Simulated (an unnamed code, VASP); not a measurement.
# One calculation of TaN, two programs

POSCAR

```
TaN
1.0
    5.1996298250      0.0000000000      0.0000000000
   -2.5998149125      4.5030115188      0.0000000000
    0.0000000000      0.0000000000      3.0558772377
Ta N
3 3
Direct
    0.3333333333      0.6666666667      0.5000000000
    0.6666666667      0.3333333333      0.5000000000
    0.0000000000      0.0000000000      0.0000000000
    0.3924063645      0.0000000000      0.0000000000
    0.6075936355      0.6075936355      0.0000000000
    0.0000000000      0.3924063645      0.0000000000
```

The input INCAR.step1:

```
  PREC = Accurate
  ENCUT = 660
  ISMEAR = 0
  SIGMA = 0.15
  LREAL = False
  LASPH = True
  NELM = 120
  NBANDS = 33
  GGA = PE
  ALGO = Normal
  EDIFF = 1E-5
  LWAVE = True
  LCHARG = False
  GGA_COMPAT = False
```

Contents of INCAR.step2:

```
  PREC = Accurate
  ENCUT = 660
  EDIFF = 1E-6
  ISMEAR = 0
  SIGMA = 0.15
  LREAL = False
  LASPH = True
  NELM = 120
  ALGO = Normal
  ISIF = 2
  LWAVE = False
  LCHARG = False
  METAGGA = R2SCAN
  LMIXTAU = True
  NBANDS = 33
  ISTART = 1
  GGA_COMPAT = False
```

File KPOINTS:

```
Automatic mesh
0
Gamma
  12 12 16
```

Input for the unnamed code:

```yaml
crystal:
  lattice:
    - [5.199629825, 0.0, 0.0]
    - [-2.5998149125, 4.5030115188, 0.0]
    - [0.0, 0.0, 3.0558772377]
  atoms:
    - { symbol: Ta, position: [0.3333333333, 0.6666666667, 0.5] }
    - { symbol: Ta, position: [0.6666666667, 0.3333333333, 0.5] }
    - { symbol: Ta, position: [0.0, 0.0, 0.0] }
    - { symbol: "N", position: [0.3924063645, 0.0, 0.0] }
    - { symbol: "N", position: [0.6075936355, 0.6075936355, 0.0] }
    - { symbol: "N", position: [0.0, 0.3924063645, 0.0] }
basis:
  ecutwfc: 500
kpoints:
  mp_grid: { grid: [12, 12, 16] }
hamiltonian:
  xc: r2scan
scf:
  occupations: { method: gaussian, width: 0.15 }
output:
  forces: true
  stress: true
  eigenvalues: true
```

Change from the starting cell: strain +0.000 along x and y, +0.050 along z, atoms carried along.

Alike in both runs: task single point; functional r2SCAN; k mesh 12 × 12 × 16; occupations gaussian, width 0.15 eV; no spin polarisation.

|  | VASP | unnamed code |
| --- | --- | --- |
| version | VASP 6.6.1 | unnamed code |
| potentials or method | VASP PAW PBE potentials, release 64 (Ta_pv, N) | scalar-relativistic, plane waves, PAW |
| plane-wave cutoff (eV) | 660 | 500 |
| valence electrons in the cell | 48 | 54 |

VASP gave:

| Quantity | Value |
| --- | --- |
| gap on the k mesh at the Fermi level (eV) | none |
| pressure (GPa) | -13.2 |
| traceless stress, the component that is largest in VASP (GPa) | -14.91 |
| rms of the force components (eV/Å) | 0.022 |

Problem. What did the unnamed code give for the same quantities?

Solution. gap on the k mesh at the Fermi level (eV): none; pressure (GPa): -14.6; traceless stress, the component that is largest in VASP (GPa): -14.77; rms of the force components (eV/Å): 0.028.

VASP's potentials were made for PBE, not for r2SCAN. Atom by atom the forces differ by 0.006 eV/Å (rms over components). A gap of «none» marks a metal or a gap that the smearing closes. VASP's potentials hold 48 valence electrons a cell and the unnamed code's 54, so a difference there can come from the potentials and not from the codes.

Neither program's run includes spin-orbit coupling.

Time and hardware:

- unnamed code: 47 s of wall time on 2 threads of an Intel Xeon Platinum 8259CL (Skylake/Cascade Lake), started by `dft run input.yaml --threads 2 --pin off --max-ram 5120MiB --backend cpu --events-out ev --progress --plain --runs-dir out`.

Each time is that of a single run on a shared host, so it is rough. A time includes anything else that the run computed. The unnamed code was a development build. These times show the scale of the cost.
